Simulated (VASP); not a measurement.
# Al6W in VASP: further runs

Runs on Al6W. Level: PBE. Tasks: relaxation of shape and atoms at fixed volume, relaxation of cell and atoms, single point.

Program: VASP 6.6.1. These are calculated values, not measurements. Logs are shortened: lines on timing, memory, paths and dates and some standing lists are left out, and cuts for length are marked.

## 1. The cell of the first run

It takes space group P4/mmm (No. 123, tetragonal). Conventional cell: a = 5.565 Å, b = 5.565 Å, c = 3.717 Å, α = 90.00°, β = 90.00°, γ = 90.00°. Within 4.1 Å of Al (site symmetry m2m) lie 14 Al at 2.70 to 4.06 Å and 2 W at 2.75 Å. Within 4.0 Å of Al (site symmetry mmm) lie 14 Al at 2.71 to 3.94 Å and 2 W at 2.78 Å. W (site symmetry 4/mmm) has 12 Al at 2.75 to 2.78 Å and 2 W at 3.72 Å within 3.8 Å.

## 2. Relaxation of shape and atoms at fixed volume, PBE (16.45 Å³/atom)

Contents of INCAR:

```
SYSTEM = Al6W
  PREC = Accurate
  ENCUT = 500
  EDIFF = 1E-7
  ISMEAR = 0
  SIGMA = 0.1
  LREAL = .FALSE.
  LASPH = .TRUE.
  NELM = 120
  ALGO = Normal
  ISIF = 4
  LWAVE = .FALSE.
  LCHARG = .FALSE.
  GGA = PE
  IBRION = 2
  NSW = 50
  EDIFFG = -0.01
  GGA_COMPAT = .FALSE.
  NELMIN = 4
```

Contents of KPOINTS:

```
Automatic mesh
0
G
  6 6 8
  0 0 0
```

Contents of POSCAR:

```
Al6W
1.0
    5.5653733005      0.0000000000      0.0000000000
    0.0000000000      5.5653733005      0.0000000000
    0.0000000000      0.0000000000      3.7172142478
Al W
6 1
Direct
    0.7576743037      0.7576743037      0.0000000000
    0.2423256963      0.2423256963      0.0000000000
    0.2423256963      0.7576743037      0.0000000000
    0.7576743037      0.2423256963      0.0000000000
    0.5000000000      0.0000000000      0.5000000000
    0.0000000000      0.5000000000      0.5000000000
    0.5000000000      0.5000000000      0.5000000000
```

Potentials or basis: VASP PAW PBE potentials, release 64 (Al, W_sv).

Launch:

```console
cat potpaw_PBE.64/Al/POTCAR potpaw_PBE.64/W_sv/POTCAR > POTCAR
mpirun -np 1 vasp_std > vasp.out
```

OUTCAR:

```text
SYSTEM = Al6W
   PREC = Accurate
   ENCUT = 500
   EDIFF = 1E-7
   ISMEAR = 0
   LREAL = .FALSE.
   LASPH = .TRUE.
   NELM = 120
   ISIF = 4
   GGA = PE
   IBRION = 2
   NSW = 50
   EDIFFG = -0.01
   NELMIN = 4

 ion  position               nearest neighbor table
   1  0.758  0.758  0.000-   3 2.70   4 2.70   5 2.71   6 2.71   5 2.71   6 2.71   7 2.75   7 2.75
                             4 2.87   3 2.87
   2  0.242  0.242  0.000-   3 2.70   4 2.70   5 2.71   6 2.71   5 2.71   6 2.71   7 2.75   7 2.75
                             4 2.87   3 2.87
   3  0.242  0.758  0.000-   1 2.70   2 2.70   5 2.71   6 2.71   5 2.71   6 2.71   7 2.75   7 2.75
                             1 2.87   2 2.87
   4  0.758  0.242  0.000-   1 2.70   2 2.70   5 2.71   6 2.71   5 2.71   6 2.71   7 2.75   7 2.75
                             1 2.87   2 2.87
   5  0.500  0.000  0.500-   1 2.71   2 2.71   3 2.71   4 2.71   1 2.71   2 2.71   3 2.71   4 2.71
                             7 2.78   7 2.78
   6  0.000  0.500  0.500-   1 2.71   2 2.71   3 2.71   4 2.71   1 2.71   2 2.71   3 2.71   4 2.71
                             7 2.78   7 2.78
   7  0.500  0.500  0.500-   1 2.75   2 2.75   3 2.75   4 2.75   1 2.75   2 2.75   3 2.75   4 2.75
                             5 2.78   6 2.78   5 2.78   6 2.78

  LATTYP: Found a simple tetragonal cell.
 ALAT       =     5.5653733005
 C/A-ratio  =     0.6679182235

  Lattice vectors:

 A1 = (   5.5653733005,   0.0000000000,   0.0000000000)
 A2 = (   0.0000000000,   5.5653733005,   0.0000000000)
 A3 = (   0.0000000000,   0.0000000000,   3.7172142478)

Analysis of symmetry for initial positions (statically):
=====================================================================
 Subroutine PRICEL returns:
 Original cell was already a primitive cell.

 Routine SETGRP: Setting up the symmetry group for a
 simple tetragonal supercell.

 Subroutine GETGRP returns: Found 16 space group operations
 (whereof 16 operations were pure point group operations)
 out of a pool of 16 trial point group operations.

The static configuration has the point symmetry D_4h.

Analysis of symmetry for dynamics (positions and initial velocities):
=====================================================================
 Subroutine PRICEL returns:
 Original cell was already a primitive cell.

 Routine SETGRP: Setting up the symmetry group for a
 simple tetragonal supercell.

 Subroutine GETGRP returns: Found 16 space group operations
 (whereof 16 operations were pure point group operations)
 out of a pool of 16 trial point group operations.

The dynamic configuration has the point symmetry D_4h.

 Subroutine INISYM returns: Found 16 space group operations
 (whereof 16 operations are pure point group operations),
[... 120 lines left out ...]
   EFERMI =   0.00;   METHOD = LEGACY
   ISMEAR =     0;   SIGMA  =   0.10  broadening in eV -4-tet -1-fermi 0-gaus
   EFERMI_NEDOS =   21; number of points for ismear=-14 and -15
   IALGO  =     38    algorithm
   IMIX   =      4    mixing-type and parameters
     AMIX     =   0.40;   BMIX     =  1.00
     AMIX_MAG =   1.60;   BMIX_MAG =  1.00
  volume/ion in A,a.u.               =      16.45       111.00
  Fermi-wavevector in a.u.,A,eV,Ry     =   1.068373  2.018932 15.529963  1.141420
  Thomas-Fermi vector in A             =   2.204019
   LORBIT       =      0    0 simple, 1 ext, 2 COOP (PROOUT), +10 PAW based schemes
   GGA     = PE    functional components
   LHFCALC =     F    Hartree Fock is set to
   AEXX    =    0.0000 exact exchange contribution
   IVDW    =     0    specifies the selected vdW correction
   LEPSILON=     F    determine dielectric tensor
   LRPA    =     F    only Hartree local field effects (RPA)
 conjugate gradient relaxation of ions
 non-spin polarized calculation
 Gauss-broadening in eV      SIGMA  =   0.10
  energy-cutoff  :      500.00
  volume of cell :      115.13
 maximum number of plane-waves:      2948
 NGX is ok and might be reduce to    42

--------------------------------------- Ionic step        1  -------------------------------------------

 number of electron      31.9999997 magnetization

 Free energy of the ion-electron system (eV)
  ---------------------------------------------------
  ext. energy  EPLUGINS =         0.00000000
  ---------------------------------------------------
  free energy    TOTEN  =       -35.97632659 eV

  energy without entropy =      -35.96754640  energy(sigma->0) =      -35.97193650

------------------------ aborting loop because EDIFF is reached ----------------------------------------

  FORCE on cell =-STRESS in cart. coord.  units (eV):
  Direction    XX          YY          ZZ          XY          YZ          ZX
  --------------------------------------------------------------------------------------
  -------------------------------------------------------------------------------------
  Total        2.7010675      2.7010675      2.4333142      0.0000000     -0.0000000     -0.0000000
  in kB       37.5871870     37.5871870     33.8612180      0.0000000     -0.0000000     -0.0000000
  external PRESSURE =      36.3451973 kB  Pullay stress =       0.0000000 kB
[... 151 lines left out ...]
--------------------------------------- Ionic step        5  -------------------------------------------

 number of electron      31.9999997 magnetization

 Free energy of the ion-electron system (eV)
  ---------------------------------------------------
  ext. energy  EPLUGINS =         0.00000000
  ---------------------------------------------------
  free energy    TOTEN  =       -35.97816428 eV

  energy without entropy =      -35.97058223  energy(sigma->0) =      -35.97437326

 E-fermi :   8.2442     XC(G=0): -10.5525

 val. band max:        8.2280613489   @ k =   0.1667   0.0000   0.0000
 cond. band min:       8.3025238322   @ k =   0.3333   0.0000   0.3750
 fundamental gap:      0.0744624833
 Fermi energy:         8.2441683173

 k-point     1 :       0.0000    0.0000    0.0000
  band No.  band energies     occupation
      1     -65.6036      2.00000
      2     -29.9163      2.00000
      3     -29.8094      2.00000
      4     -29.8094      2.00000
      5      -2.7307      2.00000
      6       0.7926      2.00000
[... 541 lines left out ...]
     19       9.8756      0.00000
     20      10.1628      0.00000

 [... further k-points ...]

------------------------ aborting loop because EDIFF is reached ----------------------------------------

  FORCE on cell =-STRESS in cart. coord.  units (eV):
  Direction    XX          YY          ZZ          XY          YZ          ZX
  --------------------------------------------------------------------------------------
  -------------------------------------------------------------------------------------
  Total        2.5174961      2.5174961      2.4585763      0.0000000      0.0000000      0.0000000
  in kB       35.0326660     35.0326660     34.2127579      0.0000000      0.0000000      0.0000000
  external PRESSURE =      34.7593633 kB  Pullay stress =       0.0000000 kB
[... 22 lines left out ...]
  FREE ENERGIE OF THE ION-ELECTRON SYSTEM (eV)
  ---------------------------------------------------
  free  energy   TOTEN  =       -35.9781642843 eV

  energy  without entropy=      -35.9705822312  energy(sigma->0) =      -35.97437326

 reached required accuracy - stopping structural energy minimisation
```

CONTCAR:

```text
Al6W
   1.00000000000000
     5.5751834365197706   -0.0000000000000000    0.0000000000000000
     0.0000000000000000    5.5751834365197706    0.0000000000000000
     0.0000000000000000   -0.0000000000000000    3.7041440790637985
  Al              W
     6     1
Direct
     0.7586457192929666    0.7586457192929666    0.0000000000000000
     0.2413542807070335    0.2413542807070335    1.0000000000000000
     0.2413542807070335    0.7586457192929666    1.0000000000000000
     0.7586457192929666    0.2413542807070335    0.0000000000000000
     0.5000000000000000    0.0000000000000000    0.5000000000000000
     0.0000000000000000    0.5000000000000000    0.5000000000000000
     0.5000000000000000    0.5000000000000000    0.5000000000000000

  0.00000000E+00  0.00000000E+00  0.00000000E+00
  0.00000000E+00  0.00000000E+00  0.00000000E+00
  0.00000000E+00  0.00000000E+00  0.00000000E+00
  0.00000000E+00  0.00000000E+00  0.00000000E+00
  0.00000000E+00  0.00000000E+00  0.00000000E+00
  0.00000000E+00  0.00000000E+00  0.00000000E+00
  0.00000000E+00  0.00000000E+00  0.00000000E+00
```

Run time: 7.9 min. Hardware: 1 thread of Intel Xeon 8259CL, shared host; peak memory 0.28 GiB.

What came out:

```yaml
Free_energy: -35.9782 eV
Energy_gained_by_relaxing: 0.3 meV/atom
Ionic_steps: 5
Pressure_after_relaxing: 3.5 GPa
Largest_force_after_relaxing: 0.007 eV/Å
Band_gap_on_the_k_mesh: zero (bands 16 and 17 overlap by 1.86 eV)
```

Forces in eV/Å, atoms in the order of the input:
```
Al  -0.005 -0.005  0.000
Al   0.005  0.005  0.000
Al   0.005 -0.005  0.000
Al  -0.005  0.005  0.000
Al   0.000  0.000  0.000
Al   0.000  0.000  0.000
W    0.000  0.000  0.000
```

Step by step:
| step | energy change (eV) | largest force (eV/Å) | pressure (GPa) | volume (Å³) |
| --- | --- | --- | --- | --- |
| 1 | 0.0000 | 0.0852 | 3.63 | 115.13 |
| 2 | -0.0013 | 0.0342 | 3.56 | 115.13 |
| 3 | -0.0017 | 0.0163 | 3.49 | 115.13 |
| 4 | -0.0017 | 0.0136 | 3.49 | 115.13 |
| 5 | -0.0018 | 0.0067 | 3.48 | 115.13 |

Final structure:
```yaml
crystal:
  lattice:
    - [5.57518, 0.00000, 0.00000]
    - [0.00000, 5.57518, 0.00000]
    - [0.00000, 0.00000, 3.70414]
  atoms:
    - { symbol: Al, position: [0.75865, 0.75865, 0.00000] }
    - { symbol: Al, position: [0.24135, 0.24135, 0.00000] }
    - { symbol: Al, position: [0.24135, 0.75865, 0.00000] }
    - { symbol: Al, position: [0.75865, 0.24135, 0.00000] }
    - { symbol: Al, position: [0.50000, 0.00000, 0.50000] }
    - { symbol: Al, position: [0.00000, 0.50000, 0.50000] }
    - { symbol: W, position: [0.50000, 0.50000, 0.50000] }
```

Levels at points of the mesh, in eV from the Fermi level:
| k point | band 12 | band 13 | band 14 | band 15 | band 16 | band 17 | band 18 | band 19 | band 20 |
| --- | --- | --- | --- | --- | --- | --- | --- | --- | --- |
| (0.00, 0.00, 0.00) | -2.06 | -2.06 | -1.40 | -1.40 | -1.04 | -0.06 | 0.60 | 1.94 | 3.60 |
| (0.50, 0.00, 0.00) | -2.06 | -1.34 | -0.78 | -0.36 | -0.25 | -0.11 | 2.04 | 2.26 | 2.69 |
| (0.50, 0.50, 0.00) | -1.95 | -1.36 | -0.66 | 0.96 | 0.96 | 1.36 | 1.36 | 1.95 | 2.09 |
| (0.00, 0.00, 0.50) | -3.12 | -2.82 | -2.27 | -1.36 | -1.36 | -0.02 | 1.05 | 1.16 | 1.16 |
| (0.50, 0.00, 0.50) | -3.19 | -2.84 | -2.64 | -2.14 | -1.16 | -0.90 | 1.03 | 1.46 | 1.51 |
| (0.50, 0.50, 0.50) | -4.63 | -2.28 | -1.32 | -1.32 | 0.53 | 1.05 | 1.22 | 1.33 | 2.36 |

Caveat: spin-orbit coupling is left out, which moves the levels of the heavy elements.

(Continued in part 2 of 2.)

The gap in the log of VASP goes by the Fermi energy; the results here count the filled bands.